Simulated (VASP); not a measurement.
A run of VASP 6.6.1:

The input INCAR:

```
SYSTEM = Be7Te
PREC = Accurate
ENCUT = 600
EDIFF = 1E-7
ISMEAR = 0
SIGMA = 0.2
LREAL = .FALSE.
LASPH = .TRUE.
NELM = 120
ALGO = Normal
ISIF = 3
LWAVE = .FALSE.
LCHARG = .FALSE.
GGA = PE
IBRION = 2
NSW = 36
EDIFFG = -0.08
GGA_COMPAT = .FALSE.
NELMIN = 4
```

Contents of KPOINTS:

```
Automatic mesh
0
G
  4 4 4
  0 0 0
```

File POSCAR:

```
Be7Te
1.0
   -2.9522147300      2.9522147300      2.3586921200
    2.9522147300     -2.9522147300      2.3586921200
    2.9522147300      2.9522147300     -2.3586921200
Be Te
7 1
Direct
    0.0000000000      0.2476361200      0.2476361200
    0.0000000000      0.7523638800      0.7523638800
    0.2476361200      0.0000000000      0.2476361200
    0.7523638800      0.0000000000      0.7523638800
    0.5000000000      0.0000000000      0.5000000000
    0.0000000000      0.5000000000      0.5000000000
    0.0000000000      0.0000000000      0.0000000000
    0.5000000000      0.5000000000      0.0000000000
```

Potentials or basis: VASP PAW PBE potentials, release 64 (Be, Te).

Launch:

```bash
$ cat potpaw_PBE.64/Be/POTCAR potpaw_PBE.64/Te/POTCAR > POTCAR
$ mpirun -np 1 vasp_std > vasp.out
```

Hardware: 1 thread of Intel Xeon 8481C, with other jobs on the host.

Q: How long does it take, and how much memory?

A: It took 3.3 min on 1 thread of Intel Xeon 8481C, on a shared host, peak memory 0.25 GiB. Counts: scf iterations 96, k points 13, ion steps 8.
